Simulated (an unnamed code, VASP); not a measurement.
## One calculation of ZnO2, two programs

```
Zn O
1.0
     4.89381    0.00000    0.00000
     0.00000    4.89381    0.00000
     0.00000    0.00000    4.89381
Zn O
4 8
Direct
  0.00000 0.50000 0.50000
  0.50000 0.50000 0.00000
  0.50000 0.00000 0.50000
  0.00000 0.00000 0.00000
  0.41246 0.08754 0.91246
  0.08754 0.91246 0.41246
  0.91246 0.41246 0.08754
  0.58754 0.58754 0.58754
  0.41246 0.41246 0.41246
  0.08754 0.58754 0.91246
  0.91246 0.08754 0.58754
  0.58754 0.91246 0.08754
```

Alike in both runs: task single point; functional PBEsol; k mesh 6 × 6 × 6; occupations gaussian, width 0.05 eV; no spin polarisation.

|  | VASP | unnamed code |
| --- | --- | --- |
| version | VASP 6.6.1 | unnamed code |
| potentials or method | VASP PAW PBE potentials, release 64 (Zn, O) | scalar-relativistic, plane waves, PAW |
| plane-wave cutoff (eV) | 600 | 520 |
| valence electrons in the cell | 96 | 96 |

```tsv
	VASP	unnamed code	unnamed code less VASP
gap on the k mesh at the Fermi level (eV)	2.15	2.18	+0.030
least direct gap on the mesh (eV)	2.30	2.33	+0.033
pressure (GPa)	-1.7	-2.6	-0.92
rms of the force components (eV/Å)	0.019	0.051	+0.0318
```

VASP's potentials were made for PBE, not for PBEsol. Atom by atom the forces differ by 0.070 eV/Å (rms over components). With one functional, cell and mesh, what is left measures potentials, basis and numerics.

Run times:

- unnamed code: 3.9 s of wall time on 4 threads of an Intel Xeon Platinum 8259CL (Skylake/Cascade Lake), started by `dft run input.yaml --threads 4 --pin off --max-ram 8192MiB --backend cpu --events-out ev --progress --plain --runs-dir out`.

Each time is that of a single run on a shared host, so it is rough. A time includes anything else that the run computed. The unnamed code was a development build.
